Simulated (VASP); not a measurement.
Runs of VASP 6.6.1 on HCl. The structure is that of space group I4/mmm (No. 139), or close to it. The cells are those of the table. 

| cell | gap on the mesh (eV) | pressure (GPa) |
| --- | --- | --- |
| a = 3.875, b = 3.875, c = 4.026 Å, angles 58.7, 58.7, 62.6°, 2 atoms | none | -10.1 |
| a = 3.795, b = 3.795, c = 3.871 Å, angles 59.3, 59.3, 61.3°, 2 atoms | none | -10.7 |
| a = 3.801, b = 3.801, c = 4.026 Å, angles 58.0, 58.0, 64.0°, 2 atoms | none | (a) |
| a = 3.884, b = 3.884, c = 4.181 Å, angles 57.4, 57.4, 65.1°, 2 atoms | none | -9.9 |
| a = 3.956, b = 3.956, c = 4.181 Å, angles 58.1, 58.1, 63.8°, 2 atoms | none | (b) |

Alike in all rows: task single point; level PBEsol; potentials or basis VASP PAW PBE potentials, release 64 (H, Cl); no spin polarisation; k mesh 16 × 16 × 16; cutoff (eV) 500; smearing gaussian 0.15 eV.

Q: Fill in the values left out.

A: (a) -10.5; (b) -9.4.

Caveats: the nearest neighbours stand farther apart than a usual bond; semilocal functionals underestimate gaps, and a narrow one can read as zero; the PAW data sets were made with another functional, which shifts forces and pressure a little; the stress differs along the axes, from -14 to -8 GPa (at least some runs); the cell stands under tension (at least some runs); the stress differs along the axes, from -17 to -7 GPa (at least some runs); the stress differs along the axes, from -18 to -6 GPa (at least some runs).

A gap of «none» marks levels without a gap at the run's occupations.

Run times: 5 timed runs behind this (PBEsol single point; inputs of 2 atoms) took 76 s to 5.2 min of wall time each (median 3.2 min), on one MPI rank of Intel Xeon 8481C. Launch command: `mpirun -np 1 vasp_std > vasp.out`. The hosts were shared with other jobs, which can slow a run.
